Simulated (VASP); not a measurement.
Write the native input for VASP 6.6.1 that does the following.

```
Task                   : single point
Functional             : PBE
Potentials or basis    : VASP PAW PBE potentials, release 64 (Be)
Cutoff                 : 520 eV
k mesh                 : 20 × 20 × 20
Occupations            : fermi-dirac, width 0.05 eV
Spin                   : no spin polarisation
Dipole correction      : no
Further INCAR settings : ALGO = Normal; EDIFF = 1e-07; NBANDS = 7
```

The structure of Be lies in POSCAR:

```
Be
1.0
   -1.2333381351      1.2333381351      1.2333381351
    1.2333381351     -1.2333381351      1.2333381351
    1.2333381351      1.2333381351     -1.2333381351
Be
1
Direct
    0.0000000000      0.0000000000      0.0000000000
```

This isn't the form of Be at room conditions, which is hcp.

These files were run (other wordings do the same):

INCAR

```
ALGO     = Normal         # electronic algorithm
EDIFF    = 1E-7           # SCF threshold, eV
ENCUT    = 520            # plane-wave cutoff, eV
GGA      = PE             # functional
ISIF     = 2              # what is computed and relaxed
ISMEAR   = -1             # smearing method
LASPH    = True           # aspherical terms in the spheres
LCHARG   = False          # write CHGCAR
LREAL    = False          # projectors in reciprocal space
LWAVE    = False          # write WAVECAR
NBANDS   = 7              # bands
NELM     = 80             # most SCF steps
PREC     = Accurate       # precision mode
SIGMA    = 0.05           # smearing width, eV
```

KPOINTS

```
k-points
0
Gamma
  20 20 20
```

Potentials or basis: VASP PAW PBE potentials, release 64 (Be).

Launch:

```console
$ cat potpaw_PBE.64/Be/POTCAR > POTCAR
$ mpirun -np 1 vasp_std > vasp.out
```

Results of the run:

- Pressure: 5.6 GPa
- Band gap on the k mesh: zero (bands 1 and 2 overlap by 5.47 eV)

Caveat: the cell stands under pressure.

It took 7.5 s on 1 thread of Intel Xeon 8259CL (shared host), peak memory 0.11 GiB.
